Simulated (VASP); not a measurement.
# GaGe (F-43m) in VASP: settings compared

GaGe is run at these levels: PBE+D4, RPBE+D4, PBE+D3(BJ), PBE, r2SCAN+U; tasks: single point.

Program: VASP 6.6.1. These are calculated values, not measurements. Logs are shortened: lines on timing, memory, paths and dates and some standing lists are left out, and cuts for length are marked.

## Step 1: The cell of the first run

Symmetry: F-43m, No. 216, cubic system. Conventional cell: a = 5.796 Å, b = 5.796 Å, c = 5.796 Å, α = 90.00°, β = 90.00°, γ = 90.00°. Ga (site symmetry -43m) has 4 Ge at 2.51 Å within 3.3 Å. Ge (site symmetry -43m) has 4 Ga at 2.51 Å within 3.3 Å.

## Step 2: Single point, PBE+D4

File INCAR:

```
SYSTEM = GaGe
  PREC = Accurate
  ENCUT = 500
  EDIFF = 1E-6
  ISMEAR = 0
  SIGMA = 0.1
  LREAL = .False.
  LASPH = .True.
  NELM = 120
  ALGO = Normal
  ISIF = 2
  LWAVE = .False.
  LCHARG = .True.
  GGA = PE
  IVDW = 13
  LELF = .True.
  LVHAR = .True.
  NBANDS = 20
  GGA_COMPAT = .False.
```

File KPOINTS:

```
Automatic mesh
0
Gamma
  4 4 4
  0 0 0
```

File POSCAR:

```
GaGe
1.0
    0.0000000000      2.8978440000      2.8978440000
    2.8978440000      0.0000000000      2.8978440000
    2.8978440000      2.8978440000      0.0000000000
Ga Ge
1 1
Direct
    0.7500000000      0.7500000000      0.7500000000
    0.0000000000      0.0000000000      0.0000000000
```

Potentials or basis: VASP PAW PBE potentials, release 64 (Ga_d, Ge_d).

The run is started by

```
$ cat potpaw_PBE.64/Ga_d/POTCAR potpaw_PBE.64/Ge_d/POTCAR > POTCAR
$ mpirun -np 1 vasp_std > vasp.out
```

OUTCAR:

```text
SYSTEM = GaGe
   PREC = Accurate
   ENCUT = 500
   EDIFF = 1E-6
   ISMEAR = 0
   LREAL = .False.
   LASPH = .True.
   NELM = 120
   ISIF = 2
   GGA = PE
   IVDW = 13

 ion  position               nearest neighbor table
   1  0.750  0.750  0.750-   2 2.51   2 2.51   2 2.51   2 2.51
   2  0.000  0.000  0.000-   1 2.51   1 2.51   1 2.51   1 2.51

  LATTYP: Found a face centered cubic cell.
 ALAT       =     5.7956880000

  Lattice vectors:

 A1 = (   0.0000000000,   2.8978440000,   2.8978440000)
 A2 = (   2.8978440000,   0.0000000000,   2.8978440000)
 A3 = (   2.8978440000,   2.8978440000,   0.0000000000)

Analysis of symmetry for initial positions (statically):
=====================================================================
 Subroutine PRICEL returns:
 Original cell was already a primitive cell.

 Routine SETGRP: Setting up the symmetry group for a
 face centered cubic supercell.

 Subroutine GETGRP returns: Found 24 space group operations
 (whereof 24 operations were pure point group operations)
 out of a pool of 48 trial point group operations.

The static configuration has the point symmetry T_d .

Analysis of symmetry for dynamics (positions and initial velocities):
=====================================================================
 Subroutine PRICEL returns:
 Original cell was already a primitive cell.

 Routine SETGRP: Setting up the symmetry group for a
 face centered cubic supercell.

 Subroutine GETGRP returns: Found 24 space group operations
 (whereof 24 operations were pure point group operations)
 out of a pool of 48 trial point group operations.

The dynamic configuration has the point symmetry T_d .

 Subroutine INISYM returns: Found 24 space group operations
 (whereof 24 operations are pure point group operations),
 and found     1 'primitive' translations

----------------------------------------------------------------------------------------

                                     Primitive cell

  volume of cell :      48.6693

  direct lattice vectors                    reciprocal lattice vectors
     0.000000000  2.897844000  2.897844000    -0.172542069  0.172542069  0.172542069
     2.897844000  0.000000000  2.897844000     0.172542069 -0.172542069  0.172542069
     2.897844000  2.897844000  0.000000000     0.172542069  0.172542069 -0.172542069

  length of vectors
     4.098170286  4.098170286  4.098170286     0.298851630  0.298851630  0.298851630

  position of ions in fractional coordinates (direct lattice)
[... 60 lines left out ...]
   ENCUT  =  500.0 eV  36.75 Ry    6.06 a.u.   7.47  7.47  7.47*2*pi/ulx,y,z
   NELM   =    120;   NELMIN=  2; NELMDL= -5     # of ELM steps
   EDIFF  = 0.1E-05   stopping-criterion for ELM
   LREAL  =      F    real-space projection
   EDIFFG = 0.1E-04   stopping-criterion for IOM
   NSW    =      0    number of steps for IOM
   IBRION =     -1    ionic relax: 0-MD 1-quasi-New 2-CG
   NFREE  =      0    steps in history (QN), initial steepest desc. (CG)
   ISIF   =      2    stress and relaxation
   ISYM   =      2    0-nonsym 1-usesym 2-fastsym
   POTIM  = 0.5000    time-step for ionic-motion
   TEBEG  =    0.0;   TEEND  =   0.0 temperature during run
   PSTRESS=    0.0 pullay stress
   NELECT =      27.0000    total number of electrons
   NUPDOWN=      -1.0000    fix difference up-down
   EMIN   =  10.00;   EMAX   =-10.00  energy-range for DOS
   EFERMI =   0.00;   METHOD = LEGACY
   ISMEAR =     0;   SIGMA  =   0.10  broadening in eV -4-tet -1-fermi 0-gaus
   EFERMI_NEDOS =   21; number of points for ismear=-14 and -15
   IALGO  =     38    algorithm
   IMIX   =      4    mixing-type and parameters
     AMIX     =   0.40;   BMIX     =  1.00
     AMIX_MAG =   1.60;   BMIX_MAG =  1.00
  volume/ion in A,a.u.               =      24.33       164.22
  Fermi-wavevector in a.u.,A,eV,Ry     =   1.345172  2.542006 24.619567  1.809487
  Thomas-Fermi vector in A             =   2.473106
   LORBIT       =      0    0 simple, 1 ext, 2 COOP (PROOUT), +10 PAW based schemes
   GGA     = PE    functional components
   LHFCALC =     F    Hartree Fock is set to
   AEXX    =    0.0000 exact exchange contribution
   IVDW    =    13    specifies the selected vdW correction
   LEPSILON=     F    determine dielectric tensor
   LRPA    =     F    only Hartree local field effects (RPA)
 non-spin polarized calculation
 Gauss-broadening in eV      SIGMA  =   0.10
  energy-cutoff  :      500.00
  volume of cell :       48.67
 maximum number of plane-waves:      1243
 NGX is ok and might be reduce to    30

 number of electron      26.9999991 magnetization

 Free energy of the ion-electron system (eV)
  ---------------------------------------------------
  ext. energy  EPLUGINS =         0.00000000
  ---------------------------------------------------
  free energy    TOTEN  =        -7.09636770 eV

  energy without entropy =       -7.08292162  energy(sigma->0) =       -7.08964466

 E-fermi :   3.3705     XC(G=0):  -9.5363

 val. band max:        3.3664017402   @ k =  -0.2500   0.2500   0.0000
 cond. band min:       3.4650107619   @ k =   0.5000   0.0000   0.0000
 fundamental gap:      0.0986090217
 Fermi energy:         3.3704682228

 k-point     1 :       0.0000    0.0000    0.0000
  band No.  band energies     occupation
      1     -20.8522      2.00000
      2     -20.8522      2.00000
      3     -20.8522      2.00000
      4     -20.8329      2.00000
      5     -20.8329      2.00000
      6     -11.2871      2.00000
[... 173 lines left out ...]
     19      15.1750      0.00000
     20      15.7964      0.00000

------------------------ aborting loop because EDIFF is reached ----------------------------------------

  DFT-D4 for vdW energy calculation

  Edisp (eV):   -0.68170

  FORCE on cell =-STRESS in cart. coord.  units (eV):
  Direction    XX          YY          ZZ          XY          YZ          ZX
  --------------------------------------------------------------------------------------
  -------------------------------------------------------------------------------------
  Total      -0.78610    -0.78610    -0.78610     0.00000     0.00000     0.00000
  in kB     -25.87814   -25.87814   -25.87814     0.00000     0.00000     0.00000
  external pressure =      -25.88 kB  Pullay stress =        0.00 kB

 VOLUME and BASIS-vectors are now :
 -----------------------------------------------------------------------------
  energy-cutoff  :      500.00
  volume of cell :       48.67
      direct lattice vectors                 reciprocal lattice vectors
     0.000000000  2.897844000  2.897844000    -0.172542069  0.172542069  0.172542069
     2.897844000  0.000000000  2.897844000     0.172542069 -0.172542069  0.172542069
     2.897844000  2.897844000  0.000000000     0.172542069  0.172542069 -0.172542069

 POSITION                                       TOTAL-FORCE (eV/Angst)
 -----------------------------------------------------------------------------------
      4.34677      4.34677      4.34677        -0.000000     -0.000000     -0.000000
      0.00000      0.00000      0.00000         0.000000      0.000000      0.000000
 -----------------------------------------------------------------------------------
    total drift:                               -0.000000     -0.000000     -0.000000

  FREE ENERGIE OF THE ION-ELECTRON SYSTEM (eV)
  ---------------------------------------------------
  free  energy   TOTEN  =        -7.7780683797 eV

  energy  without entropy=       -7.7646222974  energy(sigma->0) =       -7.77134534
```

OSZICAR:

```text
N       E                     dE             d eps       ncg     rms          rms(c)
DAV:   1     0.154843944339E+03    0.15484E+03   -0.13513E+04   364   0.286E+03
DAV:   2     0.153079530138E+02   -0.13954E+03   -0.13643E+03   320   0.535E+02
DAV:   3    -0.645909707552E+01   -0.21767E+02   -0.21656E+02   360   0.132E+02
DAV:   4    -0.712049755677E+01   -0.66140E+00   -0.66093E+00   364   0.252E+01
DAV:   5    -0.713171898245E+01   -0.11221E-01   -0.11220E-01   372   0.362E+00    0.220E+00
DAV:   6    -0.709978552147E+01    0.31933E-01   -0.75962E-02   372   0.392E+00    0.127E+00
DAV:   7    -0.709523897179E+01    0.45465E-02   -0.29749E-02   432   0.194E+00    0.269E-01
DAV:   8    -0.709607612658E+01   -0.83715E-03   -0.61167E-03   356   0.914E-01    0.613E-02
DAV:   9    -0.709631866755E+01   -0.24254E-03   -0.58044E-04   372   0.295E-01    0.233E-02
DAV:  10    -0.709635839601E+01   -0.39728E-04   -0.64247E-05   384   0.622E-02    0.898E-03
DAV:  11    -0.709636755040E+01   -0.91544E-05   -0.15792E-05   328   0.298E-02    0.140E-03
DAV:  12    -0.709636770386E+01   -0.15346E-06   -0.97279E-07   276   0.126E-02
   1 F= -.77780684E+01 E0= -.77713453E+01  d E =-.134461E-01
```

stdout:

```text
POSCAR found type information on POSCAR GaGe
 POSCAR found :  2 types and       2 ions
 scaLAPACK will be used
 LDA part: xc-table for (Slater+PW92), standard interpolation
 POSCAR, INCAR and KPOINTS ok, starting setup
 FFT: planning ... GRIDC
 FFT: planning ... GRID_SOFT
 FFT: planning ... GRID
 WAVECAR not read
 entering main loop
```

Wall time 9.6 s (1 thread of Intel Xeon Platinum 8375C at 2.90GHz (Ice Lake), shared host); peak memory 0.16 GiB.

What came out:

```
Free energy                : -7.7781 eV
Pressure                   : -2.6 GPa
Band gap on the k mesh     : zero (an odd number of electrons rules out a gap without spin polarisation)
Dispersion energy per atom : -0.341 eV
```

Caveat: the k points lie up to 0.47 Å⁻¹ apart, too coarse for converged energies and pressures of a metal; an odd number of electrons without spin polarisation forces a metal; a magnetic or distorted state may lie lower.

## Step 3: Single point, RPBE+D4

File INCAR:

```
PREC = Accurate ; ENCUT = 500
EDIFF = 1E-6 ; ISMEAR = 0
SIGMA = 0.1 ; LREAL = False
LASPH = True ; NELM = 120
ALGO = Normal ; ISIF = 2
LWAVE = False ; LCHARG = True
GGA = RP ; IVDW = 13
LELF = True ; LVHAR = True
NBANDS = 20 ; GGA_COMPAT = False
```

File KPOINTS:

```
Automatic mesh
0
Gamma
  4 4 4
```

POSCAR is that of step 2.

Potentials or basis: VASP PAW PBE potentials, release 64 (Ga_d, Ge_d).

The run is started by

```
$ cat potpaw_PBE.64/Ga_d/POTCAR potpaw_PBE.64/Ge_d/POTCAR > POTCAR
$ mpirun -np 1 vasp_std > vasp.out
```

Run time: 16 s. Hardware: 1 thread of Intel Xeon 8481C, shared host; peak memory 0.16 GiB.

The run converged. Its results:

```yaml
Free_energy: -7.6488 eV
Pressure: -3.2 GPa
Band_gap_on_the_k_mesh: zero (an odd number of electrons rules out a gap without spin polarisation)
Dispersion_energy_per_atom: -0.619 eV
```

Levels at points of the mesh, in eV from the Fermi level:
```tsv
k point	band 12	band 13	band 14	band 15	band 16	band 17
(0.00, 0.00, 0.00)	1.40	1.40	1.40	1.89	4.08	4.08
(0.50, 0.00, 0.00)	-5.62	0.09	0.09	1.85	5.07	5.07
(0.50, 0.50, 0.00)	-6.07	-1.54	-1.54	2.11	2.21	10.78
```

Caveat: the k points lie up to 0.47 Å⁻¹ apart, too coarse for converged energies and pressures of a metal; the PAW data sets were made with another functional, which shifts forces and pressure a little; an odd number of electrons without spin polarisation forces a metal; a magnetic or distorted state may lie lower.

[end of part 1 of 3]

The gap in the log of VASP goes by the Fermi energy; the results here count the filled bands.